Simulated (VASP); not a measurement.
# Ge (Imma) in VASP: notebook

The runs below take Ge through single point, with PBE.

Program: VASP 6.6.1. These are calculated values, not measurements. Logs are shortened: lines on timing, memory, paths and dates and some standing lists are left out, and cuts for length are marked.

## 1. The cell of the first run

It takes space group Imma (No. 74, orthorhombic). Conventional cell: a = 3.992 Å, b = 4.155 Å, c = 5.703 Å, α = 90.00°, β = 90.00°, γ = 90.00°. Ge (site symmetry mm2) has 4 Ge at 2.45 to 2.52 Å within 3.2 Å.

## 2. Single point, PBE (engineering shear strain xy -0.0400, normal strain along z -0.0100)

File INCAR:

```
PREC = Accurate
ENCUT = 520
EDIFF = 1E-6
ISMEAR = 0
SIGMA = 0.15
LREAL = F
LASPH = T
NELM = 60
ALGO = Normal
ISIF = 2
LWAVE = F
LCHARG = T
GGA = PE
LELF = T
LVHAR = T
NBANDS = 21
```

File KPOINTS:

```
regular mesh
0
Gamma
  14 14 14
```

File POSCAR:

```
Ge
1.0
   -0.0576106954      2.8805347716      2.8517294239
    2.8805347716     -0.0576106954      2.8517294239
    2.8229240762      2.8229240762      0.0000000000
Ge
2
Direct
    0.5000000000      0.5000000000      0.5000000000
    0.7500000000      0.7500000000      0.7500000000
```

Potentials or basis: VASP PAW PBE potentials, release 64 (Ge_d).

Command:

```
> cat potpaw_PBE.64/Ge_d/POTCAR > POTCAR
> mpirun -np 1 vasp_std > vasp.out
```

OUTCAR:

```text
PREC = Accurate
   ENCUT = 520
   EDIFF = 1E-6
   ISMEAR = 0
   LREAL = F
   LASPH = T
   NELM = 60
   ISIF = 2
   GGA = PE

 ion  position               nearest neighbor table
   1  0.500  0.500  0.500-   2 2.45   2 2.45   2 2.52   2 2.52
   2  0.750  0.750  0.750-   1 2.45   1 2.45   1 2.52   1 2.52

  LATTYP: Found a body centered orthorhombic cell.
 ALAT       =     3.9922175141
 B/A-ratio  =     1.0408163265
 C/A-ratio  =     1.4286443130

  Lattice vectors:

 A1 = (   0.0576106954,  -2.8805347716,  -2.8517294239)
 A2 = (  -0.0576106954,   2.8805347716,  -2.8517294239)
 A3 = (   2.8805347716,  -0.0576106954,   2.8517294239)

Analysis of symmetry for initial positions (statically):
=====================================================================
 Subroutine PRICEL returns:
 Original cell was already a primitive cell.

 Routine SETGRP: Setting up the symmetry group for a
 body centered orthorhombic supercell.

 Subroutine GETGRP returns: Found  8 space group operations
 (whereof  4 operations were pure point group operations)
 out of a pool of  8 trial point group operations.

The static configuration has the point symmetry C_2v.
 The point group associated with its full space group is D_2h.

Analysis of symmetry for dynamics (positions and initial velocities):
=====================================================================
 Subroutine PRICEL returns:
 Original cell was already a primitive cell.

 Routine SETGRP: Setting up the symmetry group for a
 body centered orthorhombic supercell.

 Subroutine GETGRP returns: Found  8 space group operations
 (whereof  4 operations were pure point group operations)
 out of a pool of  8 trial point group operations.

The dynamic configuration has the point symmetry C_2v.
 The point group associated with its full space group is D_2h.

 Subroutine INISYM returns: Found  8 space group operations
 (whereof  4 operations are pure point group operations),
 and found     1 'primitive' translations

----------------------------------------------------------------------------------------

                                     Primitive cell

  volume of cell :      47.3054

  direct lattice vectors                    reciprocal lattice vectors
    -0.057610695  2.880534772  2.851729424    -0.170175373  0.170175373  0.175332202
     2.880534772 -0.057610695  2.851729424     0.170175373 -0.170175373  0.175332202
     2.822924076  2.822924076  0.000000000     0.177121306  0.177121306 -0.175332202

  length of vectors
     4.053783451  4.053783451  3.992217514     0.297759460  0.297759460  0.305753652

  position of ions in fractional coordinates (direct lattice)
     0.500000000  0.500000000  0.500000000
     0.750000000  0.750000000  0.750000000

  ion indices of the primitive-cell ions
   primitive index   ion index
                 1           1
                 2           2

----------------------------------------------------------------------------------------

 KPOINTS: regular mesh

Automatic generation of k-mesh.
 Grid dimensions read from file:
 generate k-points for:   14   14   14

 Generating k-lattice:

  Cartesian coordinates                     Fractional coordinates (reciprocal lattice)
    -0.012155384  0.012155384  0.012523729     0.071428571  0.000000000  0.000000000
     0.012155384 -0.012155384  0.012523729     0.000000000  0.071428571  0.000000000
     0.012651522  0.012651522 -0.012523729     0.000000000  0.000000000  0.071428571

  Length of vectors
     0.021268533  0.021268533  0.021839547

  Shift w.r.t. Gamma in fractional coordinates (k-lattice)
     0.000000000  0.000000000  0.000000000

 Subroutine IBZKPT returns following result:
 ===========================================

 Found    428 irreducible k-points:

 Following reciprocal coordinates:
            Coordinates               Weight
  0.000000  0.000000  0.000000      1.000000
  0.071429  0.000000  0.000000      4.000000
  0.142857 -0.000000  0.000000      4.000000
  0.214286 -0.000000  0.000000      4.000000
  0.285714 -0.000000  0.000000      4.000000
  0.357143 -0.000000  0.000000      4.000000
[... 16 lines left out ...]
  0.214286  0.142857  0.000000      4.000000
  0.285714  0.142857  0.000000      4.000000
 [... further k-points ...]
   k-points           NKPTS =    428   k-points in BZ     NKDIM =    428   number of bands    NBANDS=     21
   number of dos      NEDOS =    301   number of ions     NIONS =      2
   total plane-waves  NPLWV =  27000
   dimension x,y,z NGX =    30 NGY =   30 NGZ =   30
   dimension x,y,z NGXF=    60 NGYF=   60 NGZF=   60
   ions per type =               2
   NGX,Y,Z   is equivalent  to a cutoff of  12.30, 12.30, 12.49 a.u.
   NGXF,Y,Z  is equivalent  to a cutoff of  24.61, 24.61, 24.99 a.u.
 SYSTEM =  unknown system
   PREC   = accura    normal or accurate (medium, high low for compatibility)
   ISTART =      0    job   : 0-new  1-cont  2-samecut
   ICHARG =      2    charge: 1-file 2-atom 10-const
   ISPIN  =      1    spin polarized calculation?
   LNONCOLLINEAR =      F non collinear calculations
   LSORBIT =      F    spin-orbit coupling
   LASPH  =      T    aspherical Exc in radial PAW
   ENCUT  =  520.0 eV  38.22 Ry    6.18 a.u.   7.54  7.54  7.42*2*pi/ulx,y,z
   NELM   =     60;   NELMIN=  2; NELMDL= -5     # of ELM steps
   EDIFF  = 0.1E-05   stopping-criterion for ELM
   LREAL  =      F    real-space projection
   EDIFFG = 0.1E-04   stopping-criterion for IOM
   NSW    =      0    number of steps for IOM
   IBRION =     -1    ionic relax: 0-MD 1-quasi-New 2-CG
   NFREE  =      0    steps in history (QN), initial steepest desc. (CG)
   ISIF   =      2    stress and relaxation
   ISYM   =      2    0-nonsym 1-usesym 2-fastsym
   POTIM  = 0.5000    time-step for ionic-motion
   TEBEG  =    0.0;   TEEND  =   0.0 temperature during run
   PSTRESS=    0.0 pullay stress
   NELECT =      28.0000    total number of electrons
   NUPDOWN=      -1.0000    fix difference up-down
   EMIN   =  10.00;   EMAX   =-10.00  energy-range for DOS
   EFERMI =   0.00;   METHOD = LEGACY
   ISMEAR =     0;   SIGMA  =   0.15  broadening in eV -4-tet -1-fermi 0-gaus
   EFERMI_NEDOS =   21; number of points for ismear=-14 and -15
   IALGO  =     38    algorithm
   IMIX   =      4    mixing-type and parameters
     AMIX     =   0.40;   BMIX     =  1.00
     AMIX_MAG =   1.60;   BMIX_MAG =  1.00
  volume/ion in A,a.u.               =      23.65       159.62
  Fermi-wavevector in a.u.,A,eV,Ry     =   1.374540  2.597503 25.706289  1.889359
  Thomas-Fermi vector in A             =   2.499957
   LORBIT       =      0    0 simple, 1 ext, 2 COOP (PROOUT), +10 PAW based schemes
   GGA     = PE    functional components
   LHFCALC =     F    Hartree Fock is set to
   AEXX    =    0.0000 exact exchange contribution
   IVDW    =     0    specifies the selected vdW correction
   LEPSILON=     F    determine dielectric tensor
   LRPA    =     F    only Hartree local field effects (RPA)
 non-spin polarized calculation
 Gauss-broadening in eV      SIGMA  =   0.15
  energy-cutoff  :      520.00
  volume of cell :       47.31
 maximum number of plane-waves:      1295
   NGX = 15   NGY = 15   NGZ = 15

 number of electron      27.9999990 magnetization

 Free energy of the ion-electron system (eV)
  ---------------------------------------------------
  ext. energy  EPLUGINS =         0.00000000
  ---------------------------------------------------
  free energy    TOTEN  =        -9.01807531 eV

  energy without entropy =       -9.01718869  energy(sigma->0) =       -9.01763200

 E-fermi :   4.5619     XC(G=0):  -9.7196

 val. band max:        4.5349044504   @ k =   0.0000   0.0000   0.0000
 cond. band min:       4.5718986976   @ k =   0.0000   0.0000   0.0000
 fundamental gap:      0.0369942472
 Fermi energy:         4.5619292211

 k-point     1 :       0.0000    0.0000    0.0000
  band No.  band energies     occupation
      1     -20.2048      2.00000
      2     -20.1884      2.00000
      3     -20.1673      2.00000
      4     -20.1540      2.00000
      5     -20.1535      2.00000
      6     -19.9857      2.00000
[... 13 lines left out ...]
     20      13.8618      0.00000
     21      14.0373      0.00000

 k-point     2 :       0.0714    0.0000    0.0000
  band No.  band energies     occupation
      1     -20.2066      2.00000
      2     -20.1901      2.00000
      3     -20.1683      2.00000
      4     -20.1507      2.00000
      5     -20.1502      2.00000
      6     -19.9861      2.00000
[... 13 lines left out ...]
     20      13.5158      0.00000
     21      13.5857      0.00000

 k-point     3 :       0.1429   -0.0000    0.0000
  band No.  band energies     occupation
      1     -20.2105      2.00000
      2     -20.1941      2.00000
      3     -20.1687      2.00000
      4     -20.1438      2.00000
      5     -20.1427      2.00000
      6     -19.9872      2.00000
[... 13 lines left out ...]
     20      13.0537      0.00000
     21      13.0823      0.00000

 k-point     4 :       0.2143   -0.0000    0.0000
  band No.  band energies     occupation
      1     -20.2146      2.00000
      2     -20.1986      2.00000
      3     -20.1675      2.00000
      4     -20.1354      2.00000
      5     -20.1354      2.00000
      6     -19.9884      2.00000
[... 13 lines left out ...]
     20      12.8623      0.00000
     21      12.9523      0.00000

 k-point     5 :       0.2857   -0.0000    0.0000
  band No.  band energies     occupation
      1     -20.2179      2.00000
      2     -20.2020      2.00000
      3     -20.1656      2.00000
      4     -20.1299      2.00000
      5     -20.1276      2.00000
      6     -19.9891      2.00000
[... 13 lines left out ...]
     20      13.0106      0.00000
     21      13.2517      0.00000
[... 382 lines left out ...]
     20      12.9126      0.00000
     21      13.3510      0.00000

 k-point    22 :       0.1429    0.1429    0.0000
  band No.  band energies     occupation
      1     -20.2099      2.00000
      2     -20.1940      2.00000
      3     -20.1753      2.00000
      4     -20.1433      2.00000
      5     -20.1300      2.00000
      6     -19.9990      2.00000
[... 13 lines left out ...]
     20      12.4687      0.00000
     21      14.2050      0.00000

 k-point    23 :       0.2143    0.1429    0.0000
  band No.  band energies     occupation
      1     -20.2128      2.00000
      2     -20.1961      2.00000
      3     -20.1768      2.00000
      4     -20.1368      2.00000
      5     -20.1204      2.00000
      6     -20.0100      2.00000
[... 13 lines left out ...]
     20      13.1451      0.00000
     21      14.2228      0.00000

 k-point    24 :       0.2857    0.1429    0.0000
  band No.  band energies     occupation
      1     -20.2163      2.00000
      2     -20.2009      2.00000
      3     -20.1732      2.00000
      4     -20.1288      2.00000
      5     -20.1127      2.00000
      6     -20.0180      2.00000
[... 13 lines left out ...]
     20      13.6575      0.00000
     21      14.3687      0.00000

 [... further k-points ...]

------------------------ aborting loop because EDIFF is reached ----------------------------------------

  FORCE on cell =-STRESS in cart. coord.  units (eV):
  Direction    XX          YY          ZZ          XY          YZ          ZX
  --------------------------------------------------------------------------------------
  -------------------------------------------------------------------------------------
  Total        0.1668467      0.1668467      0.3426714      0.8743404      0.0000000      0.0000000
  in kB        5.6508981      5.6508981     11.6058671     29.6128577      0.0000000      0.0000000
  external PRESSURE =       7.6358877 kB  Pullay stress =       0.0000000 kB

 VOLUME and BASIS-vectors are now :
 -----------------------------------------------------------------------------
  energy-cutoff  :      520.00
  volume of cell :       47.31
      direct lattice vectors                 reciprocal lattice vectors
    -0.057610695  2.880534772  2.851729424    -0.170175373  0.170175373  0.175332202
     2.880534772 -0.057610695  2.851729424     0.170175373 -0.170175373  0.175332202
     2.822924076  2.822924076  0.000000000     0.177121306  0.177121306 -0.175332202

 POSITION                                       TOTAL-FORCE (eV/Angst)
 -----------------------------------------------------------------------------------
      2.82292      2.82292      2.85173         0.000000      0.000000     -0.312465
      4.23439      4.23439      4.27759        -0.000000     -0.000000      0.312465
 -----------------------------------------------------------------------------------
    total drift:                                0.000000     -0.000000      0.000000

  FREE ENERGIE OF THE ION-ELECTRON SYSTEM (eV)
  ---------------------------------------------------
  free  energy   TOTEN  =        -9.0180753085 eV

  energy  without entropy=       -9.0171886950  energy(sigma->0) =       -9.01763200
```

Run time: 2.2 min. Hardware: 1 thread of Intel Xeon 6975P-C (Granite Rapids), shared host; peak memory 0.42 GiB.

What came out:

| Item | Value |
| --- | --- |
| Free energy | -9.0181 eV |
| Pressure | 0.8 GPa |
| Largest force | 0.312 eV/Å |
| Band gap on the k mesh | zero (bands 14 and 15 overlap by 0.10 eV) |

Forces in eV/Å, atoms in the order of the input:
```
Ge   0.000  0.000 -0.312
Ge   0.000  0.000  0.312
```

Caveat: the cell differs from its parent crystal (engineering shear strain xy -0.0400, normal strain along z -0.0100); semilocal functionals underestimate gaps, and a narrow one can read as zero.

## 3. Single point, PBE (engineering shear strain xy -0.0200, normal strain along z -0.0100)

File INCAR:

```
SYSTEM = Ge
  ALGO = Normal
  EDIFF = 1E-6
  ENCUT = 520
  GGA = PE
  ISIF = 2
  ISMEAR = 0
  LASPH = .True.
  LCHARG = .False.
  LREAL = .False.
  LWAVE = .False.
  NBANDS = 21
  NELM = 60
  PREC = Accurate
  SIGMA = 0.15
```

File KPOINTS:

```
k-points
0
Gamma
  14 14 14
  0 0 0
```

File POSCAR:

```
Ge
1.0
   -0.0288053477      2.8805347716      2.8517294239
    2.8805347716     -0.0288053477      2.8517294239
    2.8517294239      2.8517294239      0.0000000000
Ge
2
Direct
    0.5000000000      0.5000000000      0.5000000000
    0.7500000000      0.7500000000      0.7500000000
```

Potentials or basis: VASP PAW PBE potentials, release 64 (Ge_d).

Command:

```
> cat potpaw_PBE.64/Ge_d/POTCAR > POTCAR
> mpirun -np 1 vasp_std > vasp.out
```

Run time: 2.2 min. Hardware: 1 thread of Intel Xeon 6975P-C (Granite Rapids), shared host; peak memory 0.42 GiB.

The run converged. Its results:

| Item | Value |
| --- | --- |
| Free energy | -9.0312 eV |
| Pressure | 0.6 GPa |
| Largest force | 0.156 eV/Å |
| Band gap on the k mesh | zero (bands 14 and 15 overlap by 0.01 eV) |

Forces on the atoms (eV/Å):
```
Ge   0.000  0.000 -0.156
Ge   0.000  0.000  0.156
```

Stress tensor (GPa, compression positive):
```
0.42 1.48 0.00
1.48 0.42 0.00
0.00 0.00 1.06
```

Levels at points of the mesh, in eV from the Fermi level:
| k point | band 10 | band 11 | band 12 | band 13 | band 14 | band 15 | band 16 | band 17 | band 18 | band 19 |
| --- | --- | --- | --- | --- | --- | --- | --- | --- | --- | --- |
| (0.00, 0.00, 0.00) | -24.53 | -12.45 | -0.38 | -0.04 | -0.02 | 0.04 | 2.40 | 2.51 | 2.69 | 6.32 |
| (0.50, 0.00, 0.00) | -24.50 | -10.53 | -7.37 | -1.35 | -1.25 | 0.12 | 3.69 | 3.80 | 7.15 | 10.16 |
| (0.50, 0.50, 0.00) | -24.49 | -8.80 | -8.60 | -3.06 | -2.88 | 0.64 | 0.86 | 9.13 | 9.18 | 11.11 |
| (0.00, 0.00, 0.50) | -24.50 | -10.40 | -7.44 | -1.42 | -1.36 | -0.03 | 3.58 | 3.80 | 7.06 | 10.27 |
| (0.50, 0.00, 0.50) | -24.50 | -8.75 | -8.75 | -2.91 | -2.91 | 0.83 | 0.83 | 9.11 | 9.11 | 11.17 |

Caveat: the cell differs from its parent crystal (engineering shear strain xy -0.0200, normal strain along z -0.0100); semilocal functionals underestimate gaps, and a narrow one can read as zero.

## 4. Single point, PBE (engineering shear strain xy -0.0400, normal strain along z +0.0000)

File INCAR:

```
SYSTEM = Ge
ALGO = Normal ; EDIFF = 1E-7
ENCUT = 520 ; GGA = PE
ISIF = 2 ; ISMEAR = 0
LASPH = .True. ; LCHARG = .False.
LREAL = .False. ; LWAVE = .False.
NBANDS = 21 ; NELM = 60
PREC = Accurate ; SIGMA = 0.15
```

KPOINTS is that of step 3.

File POSCAR:

```
Ge
1.0
   -0.0576106954      2.8805347716      2.8805347716
    2.8805347716     -0.0576106954      2.8805347716
    2.8229240762      2.8229240762      0.0000000000
Ge
2
Direct
    0.5000000000      0.5000000000      0.5000000000
    0.7500000000      0.7500000000      0.7500000000
```

Command:

```
> cat potpaw_PBE.64/Ge_d/POTCAR > POTCAR
> mpirun -np 1 vasp_std > vasp.out
```

It took 2.3 min on 1 thread of Intel Xeon 6975P-C (Granite Rapids), shared host; peak memory 0.42 GiB.

Results (log left out):

```yaml
Free_energy: -9.0200 eV
Pressure: 0.1 GPa
Largest_force: 0.298 eV/Å
Band_gap_on_the_k_mesh: zero (bands 14 and 15 overlap by 0.11 eV)
```

Forces on the atoms (eV/Å):
```
Ge   0.000  0.000 -0.298
Ge   0.000  0.000  0.298
```

Stress tensor (GPa, compression positive):
```
0.17 2.88 0.00
2.88 0.17 0.00
0.00 0.00 0.11
```

Levels at points of the mesh, in eV from the Fermi level:
| k point | band 10 | band 11 | band 12 | band 13 | band 14 | band 15 | band 16 | band 17 | band 18 | band 19 |
| --- | --- | --- | --- | --- | --- | --- | --- | --- | --- | --- |
| (0.00, 0.00, 0.00) | -24.50 | -12.36 | -0.47 | 0.00 | 0.00 | 0.04 | 2.26 | 2.59 | 2.84 | 6.33 |
| (0.50, 0.00, 0.00) | -24.47 | -10.53 | -7.28 | -1.23 | -1.20 | 0.19 | 3.64 | 3.96 | 7.21 | 10.01 |
| (0.50, 0.50, 0.00) | -24.45 | -8.88 | -8.48 | -3.05 | -2.68 | 0.63 | 1.06 | 9.05 | 9.15 | 10.93 |
| (0.00, 0.00, 0.50) | -24.47 | -10.27 | -7.42 | -1.42 | -1.37 | -0.11 | 3.53 | 3.84 | 7.03 | 10.11 |
| (0.50, 0.00, 0.50) | -24.47 | -8.67 | -8.67 | -2.87 | -2.87 | 0.83 | 0.83 | 9.00 | 9.00 | 11.16 |

Caveat: the cell differs from its parent crystal (engineering shear strain xy -0.0400, normal strain along z +0.0000); semilocal functionals underestimate gaps, and a narrow one can read as zero.

## 5. The runs side by side

| cell | gap on the mesh (eV) | pressure (GPa) | largest force (eV/Å) |
| --- | --- | --- | --- |
| a = 4.054, b = 4.054, c = 3.992 Å, angles 60.5, 60.5, 61.7°, 2 atoms | none | 0.8 | 0.31 |
| a = 4.053, b = 4.053, c = 4.033 Å, angles 60.2, 60.2, 61.0°, 2 atoms | none | 0.6 | 0.16 |
| a = 4.074, b = 4.074, c = 3.992 Å, angles 60.7, 60.7, 61.3°, 2 atoms | none | 0.1 | 0.30 |

Alike in all rows: task single point; level PBE; potentials or basis VASP PAW PBE potentials, release 64 (Ge_d); no spin polarisation; k mesh 14 × 14 × 14; cutoff (eV) 520; smearing gaussian 0.15 eV.

Caveats: semilocal functionals underestimate gaps, and a narrow one can read as zero.

Total energies depend on the potentials used, so only differences within one code and one set of settings carry meaning.

The gap in the log of VASP goes by the Fermi energy; the results here count the filled bands.